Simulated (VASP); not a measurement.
The system is Zr5N2.

```
CELL_PARAMETERS angstrom
3.18000 0.00000 0.00000
-1.59000 2.75396 0.00000
0.00000 0.00000 12.50000
ATOMIC_POSITIONS crystal
Zr 0.66667 0.33333 0.80000
Zr 0.33333 0.66667 0.60000
Zr 0.33333 0.66667 0.20000
Zr 0.66667 0.33333 0.40000
Zr 0.00000 0.00000 0.00000
N 0.00000 0.00000 0.70000
N 0.00000 0.00000 0.30000
```

* Program: VASP 6.6.1
* Task: relaxation of cell and atoms
* Functional: PBE
* Potentials or basis: VASP PAW PBE potentials, release 64 (Zr_sv, N)
* Cutoff: 600 eV
* k mesh: 6 × 6 × 2
* Occupations: gaussian, width 0.2 eV
* Spin: no spin polarisation

At the start: pressure 18.7 GPa; volume 15.64 Å³/atom.

Problem. Where does the relaxation end?

Solution. Over 8 steps the energy falls by 109.0 meV/atom and the volume is 17.53 Å³/atom (+12.1 %); space group P-3m1 (No. 164, to 0.1 Å) before and after.

The path:
```
step  energy change (eV)  largest force (eV/Å)  pressure (GPa)  volume (Å³)
   1              0.0000                0.5830           18.72       109.47
   2              0.5704                1.4575          -17.70       141.00
   3             -0.6634                1.0290           -1.06       121.71
   4             -0.6644                1.0154           -0.51       121.26
   5             -0.7552                0.2543            0.05       121.84
   6             -0.7614                0.1316            0.31       122.02
   7             -0.7614                0.1220            0.34       122.04
   8             -0.7633                0.0708           -0.33       122.69
```

Final structure:
```
CELL_PARAMETERS angstrom
3.27152 0.00000 0.00000
-1.63576 2.83322 0.00000
0.00000 0.00000 13.23659
ATOMIC_POSITIONS crystal
Zr 0.66667 0.33333 0.79750
Zr 0.33333 0.66667 0.60569
Zr 0.33333 0.66667 0.20250
Zr 0.66667 0.33333 0.39431
Zr 0.00000 0.00000 0.00000
N 0.00000 0.00000 0.69846
N 0.00000 0.00000 0.30154
```

Caveat: the k points lie up to 0.37 Å⁻¹ apart in the final cell, too coarse for converged energies and pressures of a metal; the relaxation stopped at a loose force limit of 0.08 eV/Å, so its end isn't a converged minimum.

Cost: the PBE cell relaxation behind this (7 atoms in its input) took 6.3 min (wall time) on one MPI rank of Intel Xeon 6975P-C (Granite Rapids). Launch command: `mpirun -np 1 vasp_std > vasp.out`. The host was shared with other jobs.
